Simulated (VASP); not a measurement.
# Sn (Im-3m) in VASP: notebook

Sn is run at these levels: LDA; tasks: single point, relaxation of cell and atoms.

All numbers are computed with VASP 6.6.1; they aren't measurements. Logs are shortened: lines on timing, memory, paths and dates and some standing lists are left out, and cuts for length are marked.

## Step 1: The cell of the first run

Symmetry: Im-3m, No. 229, cubic system. Conventional cell: a = 3.553 Å, b = 3.553 Å, c = 3.553 Å, α = 90.00°, β = 90.00°, γ = 90.00°. Within 4.1 Å of Sn (site symmetry m-3m) lie 14 Sn at 3.08 to 3.55 Å.

This isn't the form of Sn at room conditions, which is tetragonal (white tin).

## Step 2: Single point, LDA

Contents of INCAR:

```
SYSTEM = Sn
ALGO = Normal
EDIFF = 1E-6
ENCUT = 500
GGA_COMPAT = .FALSE.
ISIF = 2
ISMEAR = -1
LASPH = .TRUE.
LCHARG = .FALSE.
LREAL = .FALSE.
LWAVE = .FALSE.
NBANDS = 13
NELM = 120
PREC = Accurate
SIGMA = 0.1
```

Contents of KPOINTS:

```
k-points
0
G
  12 12 12
  0 0 0
```

Contents of POSCAR:

```
Sn
1.0
   -1.7766318919      1.7766318919      1.7766318919
    1.7766318919     -1.7766318919      1.7766318919
    1.7766318919      1.7766318919     -1.7766318919
Sn
1
Direct
    0.0000000000      0.0000000000      0.0000000000
```

Potentials or basis: VASP PAW LDA potentials, release 64 (Sn_d).

The run is started by

```
$ cat potpaw_LDA.64/Sn_d/POTCAR > POTCAR
$ mpirun -np 1 vasp_std > vasp.out
```

OUTCAR:

```text
SYSTEM = Sn
   EDIFF = 1E-6
   ENCUT = 500
   ISIF = 2
   ISMEAR = -1
   LASPH = .TRUE.
   LREAL = .FALSE.
   NELM = 120
   PREC = Accurate

 ion  position               nearest neighbor table
   1  0.000  0.000  0.000-

  LATTYP: Found a body centered cubic cell.
 ALAT       =     3.5532637838

  Lattice vectors:

 A1 = (  -1.7766318919,   1.7766318919,   1.7766318919)
 A2 = (   1.7766318919,  -1.7766318919,   1.7766318919)
 A3 = (   1.7766318919,   1.7766318919,  -1.7766318919)

Analysis of symmetry for initial positions (statically):
=====================================================================
 Subroutine PRICEL returns:
 Original cell was already a primitive cell.

 Routine SETGRP: Setting up the symmetry group for a
 body centered cubic supercell.

 Subroutine GETGRP returns: Found 48 space group operations
 (whereof 48 operations were pure point group operations)
 out of a pool of 48 trial point group operations.

The static configuration has the point symmetry O_h .

Analysis of symmetry for dynamics (positions and initial velocities):
=====================================================================
 Subroutine PRICEL returns:
 Original cell was already a primitive cell.

 Routine SETGRP: Setting up the symmetry group for a
 body centered cubic supercell.

 Subroutine GETGRP returns: Found 48 space group operations
 (whereof 48 operations were pure point group operations)
 out of a pool of 48 trial point group operations.

The dynamic configuration has the point symmetry O_h .

 Subroutine INISYM returns: Found 48 space group operations
 (whereof 48 operations are pure point group operations),
 and found     1 'primitive' translations

----------------------------------------------------------------------------------------

                                     Primitive cell

  volume of cell :      22.4312

  direct lattice vectors                    reciprocal lattice vectors
    -1.776631892  1.776631892  1.776631892     0.000000000  0.281431400  0.281431400
     1.776631892 -1.776631892  1.776631892     0.281431400  0.000000000  0.281431400
     1.776631892  1.776631892 -1.776631892     0.281431400  0.281431400  0.000000000

  length of vectors
     3.077216703  3.077216703  3.077216703     0.398004102  0.398004102  0.398004102

  position of ions in fractional coordinates (direct lattice)
     0.000000000  0.000000000  0.000000000

  ion indices of the primitive-cell ions
   primitive index   ion index
                 1           1

----------------------------------------------------------------------------------------

 KPOINTS: k-points

Automatic generation of k-mesh.
 Grid dimensions read from file:
 generate k-points for:   12   12   12

 Generating k-lattice:

  Cartesian coordinates                     Fractional coordinates (reciprocal lattice)
     0.000000000  0.023452617  0.023452617     0.083333333  0.000000000  0.000000000
     0.023452617  0.000000000  0.023452617     0.000000000  0.083333333  0.000000000
     0.023452617  0.023452617  0.000000000     0.000000000  0.000000000  0.083333333

  Length of vectors
     0.033167009  0.033167009  0.033167009

  Shift w.r.t. Gamma in fractional coordinates (k-lattice)
     0.000000000  0.000000000  0.000000000

 Subroutine IBZKPT returns following result:
 ===========================================

 Found     72 irreducible k-points:

 Following reciprocal coordinates:
            Coordinates               Weight
  0.000000  0.000000  0.000000      1.000000
  0.083333  0.000000  0.000000     12.000000
  0.166667  0.000000  0.000000     12.000000
  0.250000  0.000000  0.000000     12.000000
  0.333333  0.000000  0.000000     12.000000
  0.416667  0.000000  0.000000     12.000000
[... 16 lines left out ...]
  0.333333  0.083333  0.083333     24.000000
  0.416667  0.083333  0.083333     12.000000
 [... further k-points ...]
   k-points           NKPTS =     72   k-points in BZ     NKDIM =     72   number of bands    NBANDS=     13
   number of dos      NEDOS =    301   number of ions     NIONS =      1
   total plane-waves  NPLWV =  13824
   dimension x,y,z NGX =    24 NGY =   24 NGZ =   24
   dimension x,y,z NGXF=    48 NGYF=   48 NGZF=   48
   ions per type =               1
   NGX,Y,Z   is equivalent  to a cutoff of  12.97, 12.97, 12.97 a.u.
   NGXF,Y,Z  is equivalent  to a cutoff of  25.93, 25.93, 25.93 a.u.
 SYSTEM =  Sn
   PREC   = accura    normal or accurate (medium, high low for compatibility)
   ISTART =      0    job   : 0-new  1-cont  2-samecut
   ICHARG =      2    charge: 1-file 2-atom 10-const
   ISPIN  =      1    spin polarized calculation?
   LNONCOLLINEAR =      F non collinear calculations
   LSORBIT =      F    spin-orbit coupling
   LASPH  =      T    aspherical Exc in radial PAW
   ENCUT  =  500.0 eV  36.75 Ry    6.06 a.u.   5.61  5.61  5.61*2*pi/ulx,y,z
   NELM   =    120;   NELMIN=  2; NELMDL= -5     # of ELM steps
   EDIFF  = 0.1E-05   stopping-criterion for ELM
   LREAL  =      F    real-space projection
   EDIFFG = 0.1E-04   stopping-criterion for IOM
   NSW    =      0    number of steps for IOM
   IBRION =     -1    ionic relax: 0-MD 1-quasi-New 2-CG
   NFREE  =      0    steps in history (QN), initial steepest desc. (CG)
   ISIF   =      2    stress and relaxation
   ISYM   =      2    0-nonsym 1-usesym 2-fastsym
   POTIM  = 0.5000    time-step for ionic-motion
   TEBEG  =    0.0;   TEEND  =   0.0 temperature during run
   PSTRESS=    0.0 pullay stress
   NELECT =      14.0000    total number of electrons
   NUPDOWN=      -1.0000    fix difference up-down
   EMIN   =  10.00;   EMAX   =-10.00  energy-range for DOS
   EFERMI =   0.00;   METHOD = LEGACY
   ISMEAR =    -1;   SIGMA  =   0.10  broadening in eV -4-tet -1-fermi 0-gaus
   EFERMI_NEDOS =   21; number of points for ismear=-14 and -15
   IALGO  =     38    algorithm
   IMIX   =      4    mixing-type and parameters
     AMIX     =   0.40;   BMIX     =  1.00
     AMIX_MAG =   1.60;   BMIX_MAG =  1.00
  volume/ion in A,a.u.               =      22.43       151.37
  Fermi-wavevector in a.u.,A,eV,Ry     =   1.399051  2.643822 26.631259  1.957342
  Thomas-Fermi vector in A             =   2.522148
   LORBIT       =      0    0 simple, 1 ext, 2 COOP (PROOUT), +10 PAW based schemes
   GGA     = CA    functional components
   LHFCALC =     F    Hartree Fock is set to
   AEXX    =    0.0000 exact exchange contribution
   IVDW    =     0    specifies the selected vdW correction
   LEPSILON=     F    determine dielectric tensor
   LRPA    =     F    only Hartree local field effects (RPA)
 non-spin polarized calculation
  energy-cutoff  :      500.00
  volume of cell :       22.43
 maximum number of plane-waves:       586
   NGX = 11   NGY = 11   NGZ = 11

 number of electron      13.9999993 magnetization

 Free energy of the ion-electron system (eV)
  ---------------------------------------------------
  ext. energy  EPLUGINS =         0.00000000
  ---------------------------------------------------
  free energy    TOTEN  =        -4.36910790 eV

  energy without entropy =       -4.35800742  energy(sigma->0) =       -4.36355766

 E-fermi :  10.3966     XC(G=0): -11.5406

 val. band max:       10.2153437681   @ k =   0.2500   0.1667   0.1667
 cond. band min:      10.4189786138   @ k =   0.2500   0.2500   0.1667
 fundamental gap:      0.2036348457
 Fermi energy:        10.3965547284

 k-point     1 :       0.0000    0.0000    0.0000
  band No.  band energies     occupation
      1     -11.2643      2.00000
      2     -11.2643      2.00000
      3     -11.2643      2.00000
      4     -11.0166      2.00000
      5     -11.0166      2.00000
      6      -2.2678      2.00000
      7      20.1509      0.00000
      8      20.1509      0.00000
      9      20.1509      0.00000
     10      22.9229      0.00000
     11      22.9229      0.00000
     12      22.9229      0.00000
     13      24.7312      0.00000

 k-point     2 :       0.0833    0.0000    0.0000
  band No.  band energies     occupation
      1     -11.2704      2.00000
      2     -11.2571      2.00000
      3     -11.2386      2.00000
      4     -11.0232      2.00000
      5     -11.0172      2.00000
      6      -2.0904      2.00000
      7      18.5369      0.00000
      8      19.3632      0.00000
      9      19.8043      0.00000
     10      21.8917      0.00000
     11      22.2147      0.00000
     12      22.7463      0.00000
     13      25.3659      0.00000

 k-point     3 :       0.1667    0.0000    0.0000
  band No.  band energies     occupation
      1     -11.2867      2.00000
      2     -11.2409      2.00000
      3     -11.1676      2.00000
      4     -11.0386      2.00000
      5     -11.0185      2.00000
      6      -1.5554      2.00000
      7      15.4492      0.00000
      8      17.9253      0.00000
      9      18.9059      0.00000
     10      21.0426      0.00000
     11      21.2462      0.00000
     12      22.9898      0.00000
     13      25.8478      0.00000
[... 305 lines left out ...]
 k-point    23 :       0.3333    0.0833    0.0833
  band No.  band energies     occupation
      1     -11.3272      2.00000
      2     -11.2339      2.00000
      3     -11.0344      2.00000
      4     -11.0230      2.00000
      5     -10.9275      2.00000
      6       2.5486      2.00000
      7       7.0603      2.00000
      8      12.7661      0.00000
      9      14.1609      0.00000
     10      22.4096      0.00000
     11      22.4773      0.00000
     12      26.8535      0.00000
     13      27.5633      0.00000

 k-point    24 :       0.4167    0.0833    0.0833
  band No.  band energies     occupation
      1     -11.3320      2.00000
      2     -11.2343      2.00000
      3     -11.0284      2.00000
      4     -11.0228      2.00000
      5     -10.9114      2.00000
      6       3.9546      2.00000
      7       5.3305      2.00000
      8      12.5492      0.00000
      9      13.9986      0.00000
     10      22.3100      0.00000
     11      22.3540      0.00000
     12      27.7232      0.00000
     13      27.7990      0.00000

 [... further k-points ...]

------------------------ aborting loop because EDIFF is reached ----------------------------------------

  FORCE on cell =-STRESS in cart. coord.  units (eV):
  Direction    XX          YY          ZZ          XY          YZ          ZX
  --------------------------------------------------------------------------------------
  -------------------------------------------------------------------------------------
  Total        1.4147210      1.4147210      1.4147210     -0.0000000      0.0000000     -0.0000000
  in kB      101.0483023    101.0483023    101.0483023     -0.0000000      0.0000000     -0.0000000
  external PRESSURE =     101.0483023 kB  Pullay stress =       0.0000000 kB

 VOLUME and BASIS-vectors are now :
 -----------------------------------------------------------------------------
  energy-cutoff  :      500.00
  volume of cell :       22.43
      direct lattice vectors                 reciprocal lattice vectors
    -1.776631892  1.776631892  1.776631892     0.000000000  0.281431400  0.281431400
     1.776631892 -1.776631892  1.776631892     0.281431400  0.000000000  0.281431400
     1.776631892  1.776631892 -1.776631892     0.281431400  0.281431400  0.000000000

 POSITION                                       TOTAL-FORCE (eV/Angst)
 -----------------------------------------------------------------------------------
      0.00000      0.00000      0.00000        -0.000000      0.000000     -0.000000
 -----------------------------------------------------------------------------------
    total drift:                                0.000000      0.000000      0.000000

  FREE ENERGIE OF THE ION-ELECTRON SYSTEM (eV)
  ---------------------------------------------------
  free  energy   TOTEN  =        -4.3691078983 eV

  energy  without entropy=       -4.3580074247  energy(sigma->0) =       -4.36355766
```

It took 12 s on 1 thread of Intel Xeon (Emerald Rapids), shared host; peak memory 0.13 GiB.

Results:

```yaml
Free_energy: -4.3691 eV
Pressure: 10.1 GPa
Band_gap_on_the_k_mesh: zero (bands 7 and 8 overlap by 12.88 eV)
```

Caveat: the cell stands under pressure; spin-orbit coupling is left out, which moves the levels of the heavy elements.

[end of part 1 of 2]

The gap in the log of VASP goes by the Fermi energy; the results here count the filled bands.